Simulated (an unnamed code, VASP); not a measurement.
## Two plane-wave programs on AlGaN2

File INCAR:

```
PREC = Accurate
ENCUT = 520
EDIFF = 1E-6
ISMEAR = 0
SIGMA = 0.05
LREAL = F
LASPH = T
NELM = 60
ALGO = Normal
ISIF = 2
LWAVE = F
LCHARG = F
GGA = CA
IBRION = 2
NSW = 50
EDIFFG = -0.01
```

KPOINTS

```
Automatic mesh
0
Gamma
  8 8 6
```

POSCAR

```
AlGaN2
1.0
    3.1007004431      0.0000000000      0.0000000000
    0.0000000000      3.1007004431      0.0000000000
    0.0000000000      0.0000000000      4.7791095930
Al Ga N
1 1 2
Direct
    0.5000000000      0.5000000000      0.5000000000
    0.0000000000      0.0000000000      0.0000000000
    0.5000000000      0.0000000000      0.7400738390
    0.0000000000      0.5000000000      0.2599261610
```

Input for the unnamed code:

```yaml
crystal:
  lattice:
    - [3.1007004431, 0.0, 0.0]
    - [0.0, 3.1007004431, 0.0]
    - [0.0, 0.0, 4.779109593]
  atoms:
    - { symbol: Al, position: [0.5, 0.5, 0.5] }
    - { symbol: Ga, position: [0.0, 0.0, 0.0] }
    - { symbol: "N", position: [0.5, 0.0, 0.740073839] }
    - { symbol: "N", position: [0.0, 0.5, 0.259926161] }
basis:
  ecutwfc: 520.0
kpoints:
  mp_grid: { grid: [8, 8, 6] }
hamiltonian:
  xc: lda
  pseudopotentials: { kind: paw, paw: { folder: soft_1 } }
scf:
  occupations: { method: gaussian, width: 0.05 }
output:
  forces: true
  stress: true
  eigenvalues: true
relax:
  adjacent_minimum: "off"
  f_tol: 0.01
  max_steps: 30
```

Alike in both runs: task relaxation of the atoms; functional LDA; k mesh 8 × 8 × 6; occupations gaussian, width 0.05 eV; no spin polarisation.

|  | VASP | unnamed code |
| --- | --- | --- |
| version | VASP 6.6.1 | unnamed code |
| potentials or method | VASP PAW LDA potentials, release 64 (Al, Ga_d, N) | scalar-relativistic, plane waves, PAW |
| plane-wave cutoff (eV) | 520 | 520 |
| valence electrons in the cell | 26 | 26 |

The unnamed code gave:

* gap on the k mesh at the Fermi level, each at its own relaxed structure (eV): 2.30

Question: Estimate VASP's values.

Answer: gap on the k mesh at the Fermi level, each at its own relaxed structure (eV): 2.31.

The unnamed code warns that its potentials were made for another functional, while VASP's fit it. LDA's correlation is that of Perdew and Zunger in VASP and of Perdew and Wang (1992) in the unnamed code. The unnamed code's warnings: stress scf threshold loose.

Cost of the runs:

- unnamed code: 15 s of wall time on 1 thread of an AMD EPYC 7R43 (Zen 3), started by `dft run input.yaml --threads 1 --pin off --max-ram 2048MiB --backend cpu --events-out ev --progress --plain --runs-dir out`.

Each run was timed once on a shared host, so it is rough. The unnamed code's time covers its whole relaxation, of 4 steps. The unnamed code was a development build. These times show the scale of the cost.
